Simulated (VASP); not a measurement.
Runs of VASP 6.6.1 on HgTe. The structure is that of space group Fm-3m (No. 225), or close to it. The cells are those of the table. 

```csv
task,level,potentials or basis,cell,k mesh,cutoff (eV),gap on the mesh (eV),pressure (GPa),relaxed volume (Å³/atom)
relaxation of the atoms,r2SCAN,"VASP PAW PBE potentials, release 64 (Hg, Te)","atoms relaxed from a = 4.222 Å, angles 60.0°, 2 atoms",10 × 10 × 10,520,none,4.0,-
relaxation of cell and atoms,LDA,"VASP PAW LDA potentials, release 64 (Hg, Te)","relaxed from a = 4.497 Å, angles 60.0°, 2 atoms",9 × 9 × 9,600,none,0.0,(a)
relaxation of cell and atoms,r2SCAN,"VASP PAW PBE potentials, release 64 (Hg, Te)","relaxed from a = 4.497 Å, angles 60.0°, 2 atoms",9 × 9 × 9,600,none,0.0,28.37
relaxation of cell and atoms,PBEsol,"VASP PAW PBE potentials, release 64 (Hg, Te)","relaxed from a = 4.497 Å, angles 60.0°, 2 atoms",9 × 9 × 9,600,none,0.0,27.17
```

Alike in all rows: no spin polarisation; smearing fermi-dirac 0.1 eV.

Task: Fill in the values left out.

Result: (a) 26.44.

Caveats: spin-orbit coupling is left out, which moves the levels of the heavy elements; the PAW data sets were made with another functional, which shifts forces and pressure a little (at least some runs); the volume moved by over 15 % at a fixed basis, so the end points are rough (at least some runs); the relaxation stopped at its first step, so nothing moved (at least some runs).

A k mesh can miss the band edges, and the runs leave out spin-orbit coupling on Hg, Te.

A gap of «none» marks levels without a gap at the run's occupations.

Wall times with 2 atoms in the input: LDA cell relaxation, 27 s; PBEsol cell relaxation, 32 s; r2SCAN relaxation, 37 s; r2SCAN cell relaxation, 2.6 min. They ran on one MPI rank of Intel Xeon 6975P-C (Granite Rapids). Launch command: `mpirun -np 1 vasp_std > vasp.out`. The times give a sense of scale, and aren't a controlled comparison. The hosts were shared with other jobs.
